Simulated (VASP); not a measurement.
# Li16Nb16CuO48 (a cell with a defect) in VASP: a series of runs, part 2 of 2

VASP 6.6.1. Earlier steps stand in the parts before.

## (3) Single point, PBE

File INCAR:

```
  PREC = Accurate
  ENCUT = 520
  EDIFF = 1E-6
  ISMEAR = -1
  SIGMA = 0.01
  LREAL = Auto
  LASPH = T
  NELM = 60
  ALGO = Normal
  ISIF = 2
  LWAVE = F
  LCHARG = F
  GGA = PE
  NBANDS = 324
  NELECT = 554.0
```

File KPOINTS:

```
regular mesh
0
Gamma
  1 1 1
```

File POSCAR:

```
Li16Nb16CuO48
1.0
    5.1899002700      2.9963903200      9.3444465000
   -5.1899002700      2.9963903200      9.3444465000
    0.0000000000     -5.9927806400      9.3444465000
Li Nb O Cu
16 16 48 1
Direct
    0.3580398597      0.3604968777      0.3618601313
    0.1083591339      0.1111978195      0.1097115799
    0.3595787581      0.3578954951      0.8607083499
    0.1091762521      0.1105020859      0.6087840316
    0.3609297600      0.8592916725      0.3580114066
    0.1086818187      0.6089940072      0.1110557568
    0.3593062285      0.8592712917      0.8609649654
    0.1086407316      0.6086274109      0.6091113783
    0.8626043702      0.3630121335      0.3624098738
    0.5909620249      0.0887149811      0.0837288778
    0.8605508751      0.3608138037      0.8589838965
    0.6115882020      0.1104040652      0.6080872454
    0.8613959526      0.8587358136      0.3609945186
    0.6095751828      0.6079477418      0.1118582571
    0.8580399734      0.8607160341      0.8593604660
    0.6101593670      0.6087042854      0.6094298390
    0.4971144298      0.5019748561      0.5017865166
    0.2493178476      0.2486342478      0.2499740701
    0.4971177340      0.5037554640      1.0007173390
    0.2478684784      0.2519068262      0.7480901353
    0.5000607325      0.9962586553      0.5063043861
    0.2476897545      0.7477359129      0.2521989011
    0.4953733094      0.9952918290      0.9957768775
    0.2495359095      0.7498763783      0.7499186712
    0.9986442121      0.4990401914      0.4992355875
    0.7569021127      0.2555531185      0.2547465522
    1.0025063362      0.5016953688      0.9971984880
    0.7495409531      0.2501656052      0.7486642173
    1.0016276973      0.9967623179      0.5024120824
    0.7498098502      0.7496186179      0.2491852184
    1.0040390802      1.0006548894      0.9971744635
    0.7520101235      0.7473218500      0.7486163027
    0.1392630503      0.3206902482      0.4454085787
    0.3229651476      0.4434287450      0.1408475899
    0.4456091004      0.1414770567      0.3220768497
    0.1977378567      0.0692854692      0.3921542016
    0.3878542001      0.1914319464      0.0713140500
    0.0722934024      0.3911134719      0.1951733570
    0.1401306323      0.3226422433      0.9445266704
    0.3200559244      0.4451463966      0.6411642491
    0.4446956609      0.1392337028      0.8173598739
    0.1940003870      0.0713164752      0.8907558231
    0.3879758257      0.1969285235      0.5707014391
    0.0689840049      0.3915044355      0.6953826651
    0.1408267892      0.8198737743      0.4453995421
    0.3169569279      0.9447155845      0.1392897869
    0.4443377460      0.6402053879      0.3227026180
    0.1950220934      0.5688650030      0.3917791868
    0.3906703479      0.6933564066      0.0718968037
    0.0704540271      0.8876069934      0.1970055184
    0.1400949385      0.8214280862      0.9455581536
    0.3209081126      0.9443910262      0.6420127808
    0.4449435841      0.6399852154      0.8219030516
    0.1955841251      0.5710413725      0.8910712846
    0.3904439391      0.6958361365      0.5713879451
    0.0708192864      0.8907854251      0.6958756027
    0.6426683594      0.3220213949      0.4497071855
    0.8219414652      0.4500022241      0.1426285759
    0.9500876535      0.1424022876      0.3218362098
    0.6977744381      0.0749277105      0.3934185171
    0.8949904771      0.1974256459      0.0743689919
    0.5752339296      0.3935045235      0.1974475443
    0.6412875631      0.3173240150      0.9507119806
    0.8197866853      0.4453475681      0.6411249997
    0.9438927120      0.1405444094      0.8228587859
    0.6921732717      0.0714588718      0.8858741016
    0.8911519083      0.1954562973      0.5719789413
    0.5696739196      0.3922895735      0.6977003219
    0.6398901598      0.8233222506      0.4441455449
    0.8178917829      0.9506558058      0.1413752404
    0.9445780942      0.6411681067      0.3206260296
    0.6947327809      0.5730586713      0.3908448629
    0.8919402425      0.6981613063      0.0697266475
    0.5716284258      0.8882330124      0.1909140665
    0.6390337330      0.8167946167      0.9452419342
    0.8223567982      0.9445872173      0.6401300862
    0.9448840299      0.6411808626      0.8204312495
    0.6969438491      0.5700437343      0.8878899433
    0.8912584572      0.6954689993      0.5694004094
    0.5710284464      0.8905654322      0.6947178329
    0.6574732605      0.1634479664      0.1705893098
```

Potentials or basis: VASP PAW PBE potentials, release 64 (Li_sv, Nb_sv, O, Cu).

The run is started by

```console
> cat potpaw_PBE.64/Li_sv/POTCAR potpaw_PBE.64/Nb_sv/POTCAR potpaw_PBE.64/O/POTCAR potpaw_PBE.64/Cu/POTCAR > POTCAR
> mpirun -np 1 vasp_gam > vasp.out
```

Run time: 23 min. Hardware: 1 thread of Intel Xeon Platinum 8375C at 2.90GHz (Ice Lake), shared host; peak memory 1.2 GiB.

The run converged. Its results:

| Item | Value |
| --- | --- |
| Free energy | -647.1950 eV |
| Largest force | 0.043 eV/Å |

Forces on the atoms (eV/Å):
```
Li  -0.002 -0.006 -0.001
Li   0.001  0.000 -0.003
Li   0.002  0.002 -0.001
Li  -0.001 -0.001 -0.003
Li   0.000  0.000  0.000
Li  -0.001  0.000 -0.003
Li  -0.001  0.001  0.001
Li   0.002  0.004 -0.006
Li   0.001 -0.001  0.002
Li   0.005  0.002  0.028
Li   0.000  0.001 -0.004
Li  -0.001 -0.003 -0.003
Li   0.002  0.002 -0.006
Li   0.000 -0.001 -0.001
Li  -0.002 -0.002 -0.002
Li   0.002 -0.001 -0.005
Nb   0.002  0.002  0.036
Nb  -0.009 -0.003  0.037
Nb   0.001  0.004  0.035
Nb  -0.006 -0.004  0.035
Nb  -0.012 -0.001  0.039
Nb   0.008 -0.005  0.036
Nb  -0.001  0.002  0.034
Nb   0.002 -0.004  0.036
Nb  -0.001  0.003  0.036
Nb  -0.004 -0.003  0.031
Nb  -0.001 -0.006  0.037
Nb  -0.001 -0.001  0.034
Nb  -0.004  0.006  0.042
Nb   0.007  0.004  0.033
Nb   0.011  0.001  0.036
Nb  -0.001  0.008  0.036
O    0.008  0.015 -0.018
O    0.011 -0.003 -0.008
O   -0.014 -0.023 -0.018
O   -0.003 -0.011 -0.015
O   -0.005 -0.004 -0.017
O    0.003  0.011 -0.007
O   -0.001  0.009 -0.010
O    0.005 -0.005 -0.008
O   -0.008 -0.003 -0.015
O   -0.010 -0.003 -0.012
O    0.017  0.000 -0.016
O    0.003  0.006 -0.007
O    0.001  0.007 -0.010
O    0.006 -0.008 -0.014
O   -0.010 -0.004 -0.012
O   -0.007  0.001 -0.008
O    0.010 -0.005 -0.013
O   -0.006  0.008 -0.012
O    0.000  0.014 -0.012
O    0.010 -0.006 -0.010
O   -0.009 -0.007 -0.011
O   -0.009  0.000 -0.009
O    0.004 -0.007 -0.009
O    0.003  0.010 -0.011
O    0.000  0.015 -0.018
O    0.016 -0.007 -0.019
O   -0.010 -0.010 -0.018
O   -0.003 -0.001 -0.001
O    0.001 -0.004 -0.003
O    0.002  0.002 -0.004
O   -0.010  0.023 -0.017
O    0.004 -0.012 -0.016
O   -0.011 -0.008 -0.012
O    0.000  0.008 -0.017
O    0.014 -0.005 -0.013
O   -0.009  0.010 -0.012
O   -0.005  0.009 -0.008
O    0.021 -0.005 -0.019
O   -0.017 -0.002 -0.017
O   -0.010 -0.006 -0.009
O    0.009 -0.002 -0.011
O    0.009 -0.003 -0.014
O    0.002  0.006 -0.015
O    0.009 -0.007 -0.012
O   -0.011  0.000 -0.012
O   -0.007 -0.009 -0.013
O    0.001 -0.008 -0.007
O    0.003  0.013 -0.014
Cu   0.009  0.009  0.014
```

Levels at points of the mesh, in eV from the Fermi level:
| k point | band 275 | band 276 | band 277 | band 278 | band 279 | band 280 |
| --- | --- | --- | --- | --- | --- | --- |
| (0.00, 0.00, 0.00) | -1.10 | -0.35 | -0.31 | 1.43 | 1.45 | 1.47 |

Caveat: the k points lie up to 0.73 Å⁻¹ apart; the cell carries a net charge on a neutralising background, which shifts energy and pressure; the cell is charged against a uniform background, so pressure and absolute levels hang on convention.

## (4) Single point, PBE

File INCAR:

```
PREC     = Accurate       # precision mode
ENCUT    = 520            # plane-wave cutoff, eV
EDIFF    = 1E-6           # SCF threshold, eV
ISMEAR   = -1             # smearing method
SIGMA    = 0.01           # smearing width, eV
LREAL    = Auto         
LASPH    = T              # aspherical terms in the spheres
NELM     = 80             # most SCF steps
ALGO     = Normal         # electronic algorithm
ISIF     = 2              # what is computed and relaxed
LWAVE    = F              # write WAVECAR
LCHARG   = F              # write CHGCAR
GGA      = PE             # functional
NBANDS   = 324            # bands
NELECT   = 554.0
```

File KPOINTS:

```
Automatic mesh
0
Gamma
  1 1 1
```

File POSCAR:

```
Li16Nb16CuO48
1.0
    5.1899002700      2.9963903200      9.3444465000
   -5.1899002700      2.9963903200      9.3444465000
    0.0000000000     -5.9927806400      9.3444465000
Li Nb O Cu
16 16 48 1
Direct
    0.3361652750      0.3387131082      0.3380868042
    0.1101718709      0.1092963243      0.1098489024
    0.3601144142      0.3610687678      0.8580941994
    0.1095755403      0.1106767175      0.6078027800
    0.3617709953      0.8576566320      0.3596858066
    0.1109175738      0.6076332843      0.1095225864
    0.3610073700      0.8587947774      0.8584831743
    0.1088481452      0.6109525913      0.6104560101
    0.8582310041      0.3596936787      0.3615823539
    0.6081203023      0.1091974203      0.1108607040
    0.8588423160      0.3601678010      0.8591247409
    0.6107775811      0.1079947020      0.6115799212
    0.8593132001      0.8583952633      0.3603333981
    0.6118373809      0.6102571964      0.1081627045
    0.8588998464      0.8583875052      0.8587726643
    0.6127570177      0.6127044155      0.6124979365
    0.5054325461      0.5055766722      0.5058977489
    0.2457051503      0.2449993564      0.2453465799
    0.5001519424      0.4986823573      0.9990222881
    0.2469675393      0.2502167347      0.7546703972
    0.4990805240      0.9991939877      0.4997546921
    0.2507840180      0.7538823174      0.2468843048
    0.5022372353      0.9975594701      0.9976536251
    0.2471029389      0.7513989492      0.7523327922
    0.9991891895      0.4997138884      0.4991755669
    0.7552754579      0.2464209785      0.2502620396
    0.9979116617      0.5017431679      0.9979588065
    0.7524405896      0.2465929117      0.7515840447
    0.9982742522      0.9972337698      0.5020178614
    0.7518183521      0.7519462929      0.2469843158
    1.0000330223      0.9994617204      0.9996067021
    0.7492032619      0.7486005529      0.7487487231
    0.1370178137      0.3211824316      0.4415295568
    0.3214722172      0.4413824212      0.1370943313
    0.4413387368      0.1376224961      0.3212843836
    0.1952377809      0.0665152689      0.3889183410
    0.3893619701      0.1945605390      0.0668290362
    0.0671870446      0.3887496784      0.1948673669
    0.1408085750      0.3210367010      0.9439911210
    0.3247687995      0.4473262605      0.6441303955
    0.4471088680      0.1374495458      0.8203517646
    0.1952148621      0.0710562142      0.8905709046
    0.3914986975      0.1987589630      0.5690354019
    0.0731918054      0.3900778560      0.6937441863
    0.1379366439      0.8199828906      0.4468205965
    0.3217241672      0.9434149189      0.1405408544
    0.4477441212      0.6436509685      0.3247618758
    0.2002372152      0.5677593064      0.3912064339
    0.3907250635      0.6933811683      0.0728580679
    0.0717758903      0.8899582790      0.1949390484
    0.1409828806      0.8207019150      0.9456022759
    0.3196159463      0.9477418891      0.6418986412
    0.4453252226      0.6408524865      0.8221926797
    0.1946222326      0.5722283326      0.8900598789
    0.3926831892      0.6996607643      0.5718915900
    0.0702740459      0.8907368253      0.6950065291
    0.6437929281      0.3245902626      0.4476189235
    0.8205712593      0.4466979864      0.1378081979
    0.9442054911      0.1403364796      0.3213012754
    0.6938861912      0.0729779208      0.3901155978
    0.8912031227      0.1944596764      0.0712244495
    0.5700192062      0.3912433239      0.1978326609
    0.6423130753      0.3190987720      0.9477156756
    0.8225550699      0.4447886586      0.6409943415
    0.9460072916      0.1403482649      0.8209366518
    0.6954488667      0.0696299047      0.8908590094
    0.8903859353      0.1941376815      0.5723908939
    0.5720925638      0.3921422851      0.6998415626
    0.6410618616      0.8224842303      0.4447909081
    0.8213634745      0.9454695202      0.1405618414
    0.9479988032      0.6418757725      0.3195080721
    0.6999711431      0.5717203164      0.3925466525
    0.8912699637      0.6948051095      0.0700536231
    0.5727613833      0.8899075546      0.1942796036
    0.6417375576      0.8186588764      0.9450792676
    0.8192484169      0.9449947639      0.6413422116
    0.9454944346      0.6411467751      0.8190025060
    0.6953727237      0.5700427624      0.8900672382
    0.8910425810      0.6947282113      0.5700471045
    0.5706908041      0.8902483897      0.6947052309
    0.4166758847      0.4119035387      0.4125230860
```

The run is started by

```console
> cat potpaw_PBE.64/Li_sv/POTCAR potpaw_PBE.64/Nb_sv/POTCAR potpaw_PBE.64/O/POTCAR potpaw_PBE.64/Cu/POTCAR > POTCAR
> mpirun -np 1 vasp_gam > vasp.out
```

It took 23 min on 1 thread of Intel Xeon Platinum 8375C at 2.90GHz (Ice Lake), shared host; peak memory 1.2 GiB.

It converged, with:

```yaml
Free_energy: -647.1952 eV
Largest_force: 0.041 eV/Å
```

Forces in eV/Å, atoms in the order of the input:
```
Li   0.000  0.001  0.021
Li   0.002  0.002 -0.001
Li  -0.002  0.000 -0.003
Li   0.001 -0.002 -0.004
Li  -0.003  0.001 -0.002
Li  -0.002  0.000 -0.004
Li  -0.002 -0.003 -0.003
Li   0.002  0.000 -0.003
Li   0.000  0.002 -0.003
Li   0.000  0.003 -0.004
Li   0.001  0.001 -0.003
Li  -0.003  0.003 -0.003
Li   0.001  0.001 -0.002
Li  -0.001 -0.004 -0.005
Li   0.001  0.001 -0.003
Li   0.002 -0.002 -0.003
Nb   0.002  0.000  0.033
Nb  -0.003  0.003  0.032
Nb  -0.002 -0.006  0.038
Nb   0.008  0.000  0.031
Nb  -0.005  0.001  0.037
Nb  -0.002 -0.006  0.031
Nb  -0.005 -0.005  0.040
Nb   0.005  0.001  0.037
Nb   0.002  0.001  0.037
Nb  -0.012  0.008  0.031
Nb   0.008  0.001  0.040
Nb  -0.005 -0.002  0.038
Nb   0.000  0.006  0.040
Nb   0.006 -0.001  0.040
Nb   0.001  0.001  0.031
Nb   0.003  0.000  0.037
O   -0.008 -0.004 -0.016
O    0.002  0.009 -0.016
O    0.008 -0.008 -0.012
O   -0.007 -0.011 -0.014
O    0.013 -0.005 -0.015
O   -0.003  0.013 -0.012
O   -0.003  0.008 -0.011
O    0.006  0.000 -0.004
O   -0.010 -0.001 -0.012
O   -0.009 -0.007 -0.012
O    0.020 -0.027 -0.017
O    0.001  0.011 -0.011
O    0.001  0.007 -0.011
O    0.012  0.001 -0.006
O   -0.006 -0.005 -0.005
O   -0.027 -0.004 -0.018
O    0.008 -0.006 -0.009
O    0.000  0.010 -0.009
O   -0.002  0.009 -0.006
O    0.008 -0.006 -0.010
O   -0.009 -0.005 -0.011
O   -0.010 -0.003 -0.009
O    0.013 -0.006 -0.019
O   -0.003  0.009 -0.014
O   -0.004  0.006 -0.003
O    0.008 -0.011 -0.015
O   -0.005 -0.007 -0.009
O   -0.006 -0.005 -0.011
O    0.011 -0.005 -0.010
O    0.018  0.025 -0.016
O    0.004  0.011 -0.012
O    0.007 -0.005 -0.011
O   -0.009 -0.006 -0.009
O   -0.007 -0.006 -0.011
O    0.010 -0.004 -0.014
O    0.004  0.013 -0.015
O    0.002  0.011 -0.009
O    0.007 -0.005 -0.010
O   -0.012 -0.002 -0.012
O   -0.013 -0.008 -0.019
O    0.007 -0.003 -0.013
O   -0.003  0.010 -0.014
O    0.001  0.011 -0.013
O    0.008 -0.004 -0.012
O   -0.011 -0.001 -0.016
O   -0.009 -0.002 -0.011
O    0.007 -0.004 -0.011
O   -0.002  0.008 -0.011
Cu  -0.002  0.001  0.020
```

Levels at points of the mesh, in eV from the Fermi level:
```csv
k point,band 274,band 275,band 276,band 277,band 278,band 279,band 280,band 281
"(0.00, 0.00, 0.00)",-1.12,-1.11,-0.33,-0.32,1.44,1.45,1.46,1.53
```

Caveat: the k points lie up to 0.73 Å⁻¹ apart; the cell carries a net charge on a neutralising background, which shifts energy and pressure; the cell is charged against a uniform background, so pressure and absolute levels hang on convention.
